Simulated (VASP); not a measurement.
**CeCr2B2C: single point with r2SCAN**

Crystal: CeCr2B2C.

```
Ce B Cr C
1.0
     3.80041    0.00000    0.00000
     0.00000    3.80041    0.00000
     0.00000    0.00000    5.00567
Ce B Cr C
1 2 2 1
Direct
  0.00000 0.00000 0.00000
  0.50000 0.50000 0.22400
  0.50000 0.50000 0.77600
  0.00000 0.50000 0.50000
  0.50000 0.00000 0.50000
  0.00000 0.00000 0.50000
```

| Item | Value |
| --- | --- |
| Program | VASP 6.6.1 |
| Task | single point |
| Functional | r2SCAN |
| Potentials or basis | VASP PAW PBE potentials, release 64 (Ce, B, Cr_pv, C) |
| Cutoff | 520 eV |
| k mesh | 6 × 6 × 5 |
| Occupations | fermi-dirac, width 0.1 eV |
| Spin | no spin polarisation |
| Dipole correction | no |
| Further INCAR settings | ALGO = Normal; EDIFF = 1e-06; NBANDS = 32 |

```yaml
Pressure: -6.5 GPa
Largest_force: 0.132 eV/Å
Band_gap_on_the_k_mesh: zero (band 23 reaches 8.73 eV, above the bottom of band 24 at 8.32 eV)
```

Forces on the atoms (eV/Å):
```
Ce   0.000  0.000  0.000
B    0.000  0.000 -0.132
B    0.000  0.000  0.132
Cr   0.000  0.000  0.000
Cr   0.000  0.000  0.000
C    0.000  0.000  0.000
```

Stress tensor (GPa, compression positive):
```
-7.55  0.00  0.00
 0.00 -7.55  0.00
 0.00  0.00 -4.53
```

Levels at points of the mesh, in eV from the Fermi level:
```
           k point  band 19  band 20  band 21  band 22  band 23  band 24  band 25  band 26  band 27  band 28
(0.00, 0.00, 0.00)    -2.34    -1.43    -0.85    -0.26     0.21     0.21     0.36     0.36     0.61     0.79
(0.50, 0.00, 0.00)    -2.49    -1.68    -1.09    -0.26    -0.15     0.05     0.64     0.78     0.84     0.93
(0.50, 0.50, 0.00)    -2.59    -1.80    -1.80    -0.47    -0.47     0.49     0.88     0.88     0.92     0.98
```

Wall time 4.4 min on 1 thread of AMD EPYC 9R14 (Zen 4), with other jobs on the host, peak memory 0.21 GiB.

Caveat: the PAW data sets were made with another functional, which shifts forces and pressure a little; spin-orbit coupling is left out, which moves the levels of the heavy elements; without U or exact exchange the f levels are misplaced, which can close gaps and shift moments and volumes. Spin polarisation is off, so any magnetic state and its effect on volume and gap are missing.
